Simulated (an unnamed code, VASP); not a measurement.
**Two plane-wave programs on BiSbP2**

INCAR

```
SYSTEM = BiSbP2
PREC     = Accurate       ! precision mode
ENCUT    = 520            ! plane-wave cutoff, eV
EDIFF    = 1E-7           ! SCF threshold, eV
ISMEAR   = 0              ! smearing method
SIGMA    = 0.1            ! smearing width, eV
LREAL    = .FALSE.        ! projectors in reciprocal space
LASPH    = .TRUE.         ! aspherical terms in the spheres
NELM     = 100            ! most SCF steps
ALGO     = Normal         ! electronic algorithm
ISIF     = 2              ! what is computed and relaxed
LWAVE    = .FALSE.        ! write WAVECAR
LCHARG   = .FALSE.        ! write CHGCAR
GGA      = PE             ! functional
NBANDS   = 40             ! bands
```

The input KPOINTS:

```
Automatic mesh
0
G
  6 4 2
  0 0 0
```

Contents of POSCAR:

```
BiSbP2
1.0
    3.2143211321      0.0000000000      0.0000000000
   -0.2912356288      6.4372099601      0.0000000000
   -1.4106701553     -2.8825929869     11.1831453958
Sb Bi P
2 2 4
Direct
    0.0133518360      0.2542123574      0.9994324464
    0.9866481640      0.7457876426      0.0005675536
    0.6904768896      0.7576467588      0.5089944007
    0.3095231104      0.2423532412      0.4910055993
    0.0979449495      0.8555534726      0.2336990646
    0.5898489390      0.6380883978      0.2638417147
    0.4101510610      0.3619116022      0.7361582853
    0.9020550505      0.1444465274      0.7663009354
```

Input for the unnamed code:

```yaml
crystal:
  lattice:
    - [3.2143211321, 0.0, 0.0]
    - [-0.2912356288, 6.4372099601, 0.0]
    - [-1.4106701553, -2.8825929869, 11.1831453958]
  atoms:
    - { symbol: Sb, position: [0.013351836, 0.2542123574, 0.9994324464] }
    - { symbol: Sb, position: [0.986648164, 0.7457876426, 0.0005675536] }
    - { symbol: Bi, position: [0.6904768896, 0.7576467588, 0.5089944007] }
    - { symbol: Bi, position: [0.3095231104, 0.2423532412, 0.4910055993] }
    - { symbol: P, position: [0.0979449495, 0.8555534726, 0.2336990646] }
    - { symbol: P, position: [0.589848939, 0.6380883978, 0.2638417147] }
    - { symbol: P, position: [0.410151061, 0.3619116022, 0.7361582853] }
    - { symbol: P, position: [0.9020550505, 0.1444465274, 0.7663009354] }
basis:
  ecutwfc: 420
kpoints:
  mp_grid: { grid: [6, 4, 2] }
hamiltonian:
  xc: pbe
scf:
  occupations: { method: gaussian, width: 0.1 }
  lower_state_search: "off"
output:
  forces: true
  stress: true
  eigenvalues: true
```

Change from the starting cell: the structure that the rattled cell fell into.

Alike in both runs: task single point; functional PBE; k mesh 6 × 4 × 2; occupations gaussian, width 0.1 eV; no spin polarisation.

```csv
,VASP,unnamed code
version,VASP 6.6.1,unnamed code
potentials or method,"VASP PAW PBE potentials, release 64 (Sb, Bi_d, P)","scalar-relativistic, plane waves, PAW"
plane-wave cutoff (eV),520,420
valence electrons in the cell,60,80
```

```tsv
	VASP	unnamed code	unnamed code less VASP
gap on the k mesh at the Fermi level (eV)	none	none	-
pressure (GPa)	-0.1	0.0	+0.11
traceless stress, the component that is largest in VASP (GPa)	0.23	0.22	-0.003
rms of the force components (eV/Å)	0.069	0.063	-0.0066
```

Atom by atom the forces differ by 0.026 eV/Å (rms over components). A gap of «none» marks a metal or a gap that the smearing closes. VASP's potentials hold 60 valence electrons a cell and the unnamed code's 80, so a difference there can come from the potentials and not from the codes.

Neither program's run includes spin-orbit coupling.

Run times:

|  | unnamed code | VASP |
| --- | --- | --- |
| wall time | 8.9 s | not given |
| run on | 1 thread | 1 core |
| processor | Intel Xeon 6975P-C (Granite Rapids) | Intel Xeon 8259CL |
| launch command | `dft run input.yaml --threads 1 --pin off --max-ram 2048MiB --backend cpu --events-out ev --progress --plain --runs-dir out` | `mpirun -np 1 vasp_std > vasp.out` |

Each run was timed once on a host shared with other jobs, which can slow it. A run may also have computed things that aren't shown. The unnamed code was a development build.
